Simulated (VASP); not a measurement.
# CdGeSe2Br (P1) in VASP: a series of runs, part 2 of 2

VASP 6.6.1.

## Step 3: Single point, PBEsol

Input file INCAR:

```
ALGO = Normal
EDIFF = 1E-6
ENCUT = 410
GGA = PS
GGA_COMPAT = F
ISIF = 2
ISMEAR = -1
LASPH = T
LCHARG = F
LREAL = F
LWAVE = F
NBANDS = 56
NELM = 120
PREC = Accurate
SIGMA = 0.1
```

Input file KPOINTS:

```
k-points
0
Gamma
  4 2 2
```

Input file POSCAR:

```
CdGeSe2Br
1.0
   -0.0000001500      3.9535190000      0.0000000000
    6.5060580800     -1.9767592500      0.0000000000
    0.1882220000      0.0000000000     -9.7145230000
Ge Cd Br Se
2 2 2 4
Direct
    0.2044802258      0.5388483488      0.2989362422
    0.7345906449      0.4056468039      0.6833390584
   -0.0221092750      0.0032434710     -0.0000702042
   -0.0128897741      0.0062587456      0.5120614774
    0.3800890210      0.7276961858      0.9273114079
    0.5967019418      0.2773324392      0.0552705470
    0.3696137365      0.7231507479      0.5486780977
    0.6832357462      0.3014264403      0.4412033406
    0.9794756418      0.8433452683      0.2759233778
    0.0554580324      0.1642634958      0.7495041187
```

Potentials or basis: VASP PAW PBE potentials, release 64 (Ge_d, Cd, Br, Se).

Launch:

```
cat potpaw_PBE.64/Ge_d/POTCAR potpaw_PBE.64/Cd/POTCAR potpaw_PBE.64/Br/POTCAR potpaw_PBE.64/Se/POTCAR > POTCAR
mpirun -np 1 vasp_std > vasp.out
```

OUTCAR:

```text
EDIFF = 1E-6
   ENCUT = 410
   GGA = PS
   ISIF = 2
   ISMEAR = -1
   LASPH = T
   LREAL = F
   NELM = 120
   PREC = Accurate

 ion  position               nearest neighbor table
   1  0.204  0.539  0.299-   9 2.49   8 2.60   7 2.74
   2  0.735  0.406  0.683-  10 2.43   8 2.46  10 2.78
   3  0.978  0.003  1.000-  10 2.63   5 2.66   6 2.67   6 2.78   9 2.88   5 2.88
   4  0.987  0.006  0.512-  10 2.54   9 2.56   7 2.65   8 2.70   7 2.79   8 2.97
   5  0.380  0.728  0.927-   3 2.66   3 2.88
   6  0.597  0.277  0.055-   3 2.67   3 2.78
   7  0.370  0.723  0.549-   4 2.65   1 2.74   4 2.79
   8  0.683  0.301  0.441-   2 2.46   1 2.60   4 2.70   4 2.97
   9  0.979  0.843  0.276-   1 2.49   4 2.56   3 2.88
  10  0.055  0.164  0.750-   2 2.43   4 2.54   3 2.63   2 2.78

  LATTYP: Found a base centered monoclinic cell.
 ALAT       =    13.0121160100
 B/A-ratio  =     0.3038336729
 C/A-ratio  =     0.7467153115
 COS(beta)  =    -0.0193716851

  Lattice vectors:

 A1 = (  -6.5060579300,  -1.9767597500,   0.0000000000)
 A2 = (  -6.5060580800,   1.9767592500,   0.0000000000)
 A3 = (   0.1882220000,   0.0000000000,  -9.7145230000)

Analysis of symmetry for initial positions (statically):
=====================================================================
 Subroutine PRICEL returns:
 Original cell was already a primitive cell.

 Routine SETGRP: Setting up the symmetry group for a
 base centered monoclinic supercell.

 Subroutine GETGRP returns: Found  1 space group operations
 (whereof  1 operations were pure point group operations)
 out of a pool of  4 trial point group operations.

The static configuration has the point symmetry C_1 .

Analysis of symmetry for dynamics (positions and initial velocities):
=====================================================================
 Subroutine PRICEL returns:
 Original cell was already a primitive cell.

 Routine SETGRP: Setting up the symmetry group for a
 base centered monoclinic supercell.

 Subroutine GETGRP returns: Found  1 space group operations
 (whereof  1 operations were pure point group operations)
 out of a pool of  4 trial point group operations.

The dynamic configuration has the point symmetry C_1 .

 Subroutine INISYM returns: Found  1 space group operations
 (whereof  1 operations are pure point group operations),
 and found     1 'primitive' translations

----------------------------------------------------------------------------------------

                                     Primitive cell

  volume of cell :     249.8753

  direct lattice vectors                    reciprocal lattice vectors
    -0.000000150  3.953519000  0.000000000     0.076851442  0.252939220  0.001489021
     6.506058080 -1.976759250  0.000000000     0.153702903  0.000000006  0.002978043
     0.188222000  0.000000000 -9.714523000     0.000000000  0.000000000 -0.102938662

  length of vectors
     3.953519000  6.799733000  9.716346260     0.264360758  0.153731750  0.102938662

  position of ions in fractional coordinates (direct lattice)
     0.204480226  0.538848349  0.298936242
[... 79 lines left out ...]
  0.000000  0.000000  0.500000      1.000000
  0.250000 -0.000000  0.500000      2.000000
  0.500000 -0.000000  0.500000      1.000000
 -0.000000  0.500000  0.500000      1.000000
  0.250000  0.500000  0.500000      2.000000
  0.500000  0.500000  0.500000      1.000000
   k-points           NKPTS =     12   k-points in BZ     NKDIM =     12   number of bands    NBANDS=     56
   number of dos      NEDOS =    301   number of ions     NIONS =     10
   total plane-waves  NPLWV =  86016
   dimension x,y,z NGX =    28 NGY =   48 NGZ =   64
   dimension x,y,z NGXF=    56 NGYF=   96 NGZF=  128
   ions per type =               2   2   2   4
   NGX,Y,Z   is equivalent  to a cutoff of  11.77, 11.74, 10.95 a.u.
   NGXF,Y,Z  is equivalent  to a cutoff of  23.55, 23.47, 21.90 a.u.
 SYSTEM =  unknown system
   PREC   = accura    normal or accurate (medium, high low for compatibility)
   ISTART =      0    job   : 0-new  1-cont  2-samecut
   ICHARG =      2    charge: 1-file 2-atom 10-const
   ISPIN  =      1    spin polarized calculation?
   LNONCOLLINEAR =      F non collinear calculations
   LSORBIT =      F    spin-orbit coupling
   LASPH  =      T    aspherical Exc in radial PAW
   ENCUT  =  410.0 eV  30.13 Ry    5.49 a.u.   6.53 11.23 16.04*2*pi/ulx,y,z
   NELM   =    120;   NELMIN=  2; NELMDL= -5     # of ELM steps
   EDIFF  = 0.1E-05   stopping-criterion for ELM
   LREAL  =      F    real-space projection
   EDIFFG = 0.1E-04   stopping-criterion for IOM
   NSW    =      0    number of steps for IOM
   IBRION =     -1    ionic relax: 0-MD 1-quasi-New 2-CG
   NFREE  =      0    steps in history (QN), initial steepest desc. (CG)
   ISIF   =      2    stress and relaxation
   ISYM   =      2    0-nonsym 1-usesym 2-fastsym
   POTIM  = 0.5000    time-step for ionic-motion
   TEBEG  =    0.0;   TEEND  =   0.0 temperature during run
   PSTRESS=    0.0 pullay stress
   NELECT =      90.0000    total number of electrons
   NUPDOWN=      -1.0000    fix difference up-down
   EMIN   =  10.00;   EMAX   =-10.00  energy-range for DOS
   EFERMI =   0.00;   METHOD = LEGACY
   ISMEAR =    -1;   SIGMA  =   0.10  broadening in eV -4-tet -1-fermi 0-gaus
   EFERMI_NEDOS =   21; number of points for ismear=-14 and -15
   IALGO  =     38    algorithm
   IMIX   =      4    mixing-type and parameters
     AMIX     =   0.40;   BMIX     =  1.00
     AMIX_MAG =   1.60;   BMIX_MAG =  1.00
  volume/ion in A,a.u.               =      24.99       168.62
  Fermi-wavevector in a.u.,A,eV,Ry     =   1.164791  2.201135 18.459535  1.356738
  Thomas-Fermi vector in A             =   2.301324
   LORBIT       =      0    0 simple, 1 ext, 2 COOP (PROOUT), +10 PAW based schemes
   GGA     = PS    functional components
   LHFCALC =     F    Hartree Fock is set to
   AEXX    =    0.0000 exact exchange contribution
   IVDW    =     0    specifies the selected vdW correction
   LEPSILON=     F    determine dielectric tensor
   LRPA    =     F    only Hartree local field effects (RPA)
 non-spin polarized calculation
  energy-cutoff  :      410.00
  volume of cell :      249.88
 maximum number of plane-waves:      4751
 NGX is ok and might be reduce to    28

 number of electron      90.0000010 magnetization

 Free energy of the ion-electron system (eV)
  ---------------------------------------------------
  ext. energy  EPLUGINS =         0.00000000
  ---------------------------------------------------
  free energy    TOTEN  =       -33.91502169 eV

  energy without entropy =      -33.69418302  energy(sigma->0) =      -33.80460236

 E-fermi :   2.3121     XC(G=0):  -9.6738

 val. band max:        2.2857195818   @ k =  -0.0000   0.5000   0.0000
 cond. band min:       2.3129509411   @ k =   0.5000  -0.0000   0.0000
 fundamental gap:      0.0272313593
 Fermi energy:         2.3120681510

 k-point     1 :       0.0000    0.0000    0.0000
  band No.  band energies     occupation
      1     -22.0235      2.00000
      2     -22.0101      2.00000
      3     -21.9966      2.00000
      4     -21.9960      2.00000
      5     -21.9680      2.00000
      6     -21.8656      2.00000
[... 697 lines left out ...]
     55       8.6016      0.00000
     56       8.8188      0.00000

------------------------ aborting loop because EDIFF is reached ----------------------------------------

  FORCE on cell =-STRESS in cart. coord.  units (eV):
  Direction    XX          YY          ZZ          XY          YZ          ZX
  --------------------------------------------------------------------------------------
  -------------------------------------------------------------------------------------
  Total        1.5923106      0.1638702      3.0231155     -0.9273236     -0.0986993     -0.5427833
  in kB       10.2097502      1.0507210     19.3839409     -5.9459142     -0.6328510     -3.4802770
  external PRESSURE =      10.2148040 kB  Pullay stress =       0.0000000 kB

 VOLUME and BASIS-vectors are now :
 -----------------------------------------------------------------------------
  energy-cutoff  :      410.00
  volume of cell :      249.88
      direct lattice vectors                 reciprocal lattice vectors
    -0.000000150  3.953519000  0.000000000     0.076851442  0.252939220  0.001489021
     6.506058080 -1.976759250  0.000000000     0.153702903  0.000000006  0.002978043
     0.188222000  0.000000000 -9.714523000     0.000000000  0.000000000 -0.102938662

 POSITION                                       TOTAL-FORCE (eV/Angst)
 -----------------------------------------------------------------------------------
      3.56205     -0.25676     -2.90402         0.652863      0.422587     -0.517127
      2.76778      2.10235     -6.63831         1.046725     -0.665539      0.109938
      0.20931      3.85970     -9.71384        -0.457979      0.088224     -0.704171
      0.13710      3.89019     -4.97443        -0.179026      0.341373      0.199953
      4.90897      0.06421     -9.00839         0.029730     -0.270396     -0.058913
      1.81474      1.81085     -0.53693         0.225375      0.303774     -0.291422
      4.80813      0.03178     -5.33015        -0.988487     -0.413302     -0.220809
      2.04414      2.10534     -4.28608        -0.233177     -0.409173      0.376838
      5.53879      2.20528     -2.68046        -0.456339     -0.242425      1.086776
      1.20978     -0.10545     -7.28107         0.360315      0.844876      0.018938
 -----------------------------------------------------------------------------------
    total drift:                               -0.000175      0.001188     -0.000202

  FREE ENERGIE OF THE ION-ELECTRON SYSTEM (eV)
  ---------------------------------------------------
  free  energy   TOTEN  =       -33.9150216928 eV

  energy  without entropy=      -33.6941830193  energy(sigma->0) =      -33.80460236
```

It took 1.9 min on 1 thread of Intel Xeon (Emerald Rapids), shared host; peak memory 0.34 GiB.

What came out:

```
Free energy            : -33.9150 eV
Pressure               : 1.0 GPa
Largest force          : 1.245 eV/Å
Band gap on the k mesh : zero (bands 45 and 46 overlap by 0.35 eV)
```

Forces on the atoms (eV/Å):
```
Ge   0.653  0.423 -0.517
Ge   1.047 -0.666  0.110
Cd  -0.458  0.088 -0.704
Cd  -0.179  0.341  0.200
Br   0.030 -0.270 -0.059
Br   0.225  0.304 -0.291
Se  -0.988 -0.413 -0.221
Se  -0.233 -0.409  0.377
Se  -0.456 -0.242  1.087
Se   0.360  0.845  0.019
```

Caveat: the k points lie up to 0.48 Å⁻¹ apart; the PAW data sets were made with another functional, which shifts forces and pressure a little.

The gap in the log of VASP goes by the Fermi energy; the results here count the filled bands.